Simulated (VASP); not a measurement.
Here is a VASP 6.6.1 calculation.

The input INCAR:

```
SYSTEM = AlCo
PREC = Accurate
ENCUT = 520
EDIFF = 1E-6
ISMEAR = -1
SIGMA = 0.05
LREAL = .FALSE.
LASPH = .TRUE.
NELM = 80
ALGO = Normal
ISIF = 2
LWAVE = .FALSE.
LCHARG = .FALSE.
GGA = PE
NBANDS = 13
```

The input KPOINTS:

```
regular mesh
0
G
  15 15 15
  0 0 0
```

File POSCAR:

```
AlCo
1.0
    0.0000000000      1.9617490382      1.9617490382
    1.9617490382      0.0000000000      1.9617490382
    1.9617490382      1.9617490382      0.0000000000
Co Al
1 1
Direct
    0.0000000000      0.0000000000      0.0000000000
    0.5000000000      0.5000000000      0.5000000000
```

Potentials or basis: VASP PAW PBE potentials, release 64 (Co, Al).

Run with:

```sh
$ cat potpaw_PBE.64/Co/POTCAR potpaw_PBE.64/Al/POTCAR > POTCAR
$ mpirun -np 1 vasp_std > vasp.out
```

Q: What does it give for the pressure?

A: 245.5 GPa.

Q: What does it give for the band gap on the k mesh?

A: Zero (bands 6 and 7 overlap by 0.16 eV).

Caveat: the cell stands under pressure; the run has no spin polarisation. Spin polarisation is off, so any magnetic state and its effect on volume and gap are missing.

Timing: the PBE single point behind this (2 atoms in its input) needed 27 s of wall time on one MPI rank of Intel Xeon 8259CL. The host was shared with other jobs.
